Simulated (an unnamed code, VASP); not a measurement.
Two plane-wave programs on Ti3Al2

```
Ti Al
1.0
     4.18411    0.15949   -0.05368
    -0.17666    4.18026   -0.16959
    -1.88955   -1.74380   10.60980
Ti Al
6 4
Direct
  0.35522 0.10506 0.56040
  0.60733 0.85708 0.06414
  0.94598 0.19553 0.74173
  0.19558 0.94605 0.24173
  0.85706 0.60732 0.56415
  0.10511 0.35526 0.06041
  0.44342 0.69321 0.73685
  0.69325 0.44347 0.23684
  0.77347 0.02357 0.39688
  0.02358 0.77346 0.89688
```

Change from the starting cell: the structure that the rattled cell fell into.

Alike in both runs: functional PBE; k mesh 4 × 4 × 2; occupations gaussian, width 0.1 eV; no spin polarisation.

The unnamed code relaxed the structure, and its values are those at the end. VASP's run is a single point on that final structure, the one shown.

|  | VASP | unnamed code |
| --- | --- | --- |
| version | VASP 6.6.1 | unnamed code |
| potentials or method | VASP PAW PBE potentials, release 64 (Ti_sv, Al), cutoff 520 eV | scalar-relativistic, plane waves, PAW |
| valence electrons in the cell | 84 | 84 |

|  | VASP | unnamed code | unnamed code less VASP |
| --- | --- | --- | --- |
| gap on the k mesh at the Fermi level (eV) | none | none | - |
| pressure (GPa) | 0.0 | 0.0 | -0.02 |
| rms of the force components (eV/Å) | 0.005 | 0.004 | -0.0013 |

A gap of «none» marks a metal or a gap that the smearing closes.

The k mesh is coarse, so the values compare programs but aren't converged.

Cost of the runs:

- unnamed code: 153 s of wall time on 1 thread of an Intel Xeon at 2.6 GHz (Ice Lake), started by `dft run input.yaml --threads 1 --pin off --max-ram 2560MiB --backend cpu --events-out ev --progress --plain --runs-dir out`.

Each run was timed once on a shared host, so it is rough. The unnamed code's time covers its whole relaxation, of 12 steps. The unnamed code was a development build.
